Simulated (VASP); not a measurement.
A run of VASP 6.6.1 is set up as follows.

File INCAR:

```
ALGO = Normal
EDIFF = 1E-6
EDIFFG = -0.005
ENCUT = 600
GGA = PE
IBRION = 2
ISIF = 3
ISMEAR = -1
LASPH = True
LCHARG = False
LREAL = False
LWAVE = False
NELM = 100
NSW = 60
PREC = Accurate
PSTRESS = 500.0
SIGMA = 0.08
```

KPOINTS

```
k-points
0
Gamma
  15 15 13
```

The input POSCAR:

```
AlCo
1.0
    2.9337602806      0.0000000000      0.0000000000
   -1.4668801403      2.5407109316      0.0000000000
    0.0000000000      0.0000000000      2.8750850750
Co Al
1 1
Direct
    0.0000000000      0.0000000000      0.0000000000
    0.3333333333      0.6666666667      0.5000000000
```

Potentials or basis: VASP PAW PBE potentials, release 64 (Co, Al).

The run is started by

```bash
$ cat potpaw_PBE.64/Co/POTCAR potpaw_PBE.64/Al/POTCAR > POTCAR
$ mpirun -np 1 vasp_std > vasp.out
```

Question: Estimate the relaxed cell.

Answer: a = 2.526 Å, b = 2.526 Å, c = 3.605 Å, α = 90.00°, β = 90.00°, γ = 120.00°.

Question: Estimate the space group after relaxing (to 0.1 Å).

Answer: P-6m2 (No. 187).

Final structure:
```
Co Al
1.0
     2.52625    0.00000    0.00000
    -1.26312    2.18780    0.00000
     0.00000    0.00000    3.60476
Co Al
1 1
Direct
  0.00000 0.00000 0.00000
  0.33333 0.66667 0.50000
```

Caveat: a cell axis changed by over 15 % at a fixed basis, so the end point is rough; the run has no spin polarisation. Spin polarisation is off, so any magnetic state and its effect on volume and gap are missing.

Run time: the PBE cell relaxation behind this (2 atoms in its input) took 6.4 min of wall time on one MPI rank of AMD EPYC 9R14 (Zen 4). The host was shared, so the time is rough.
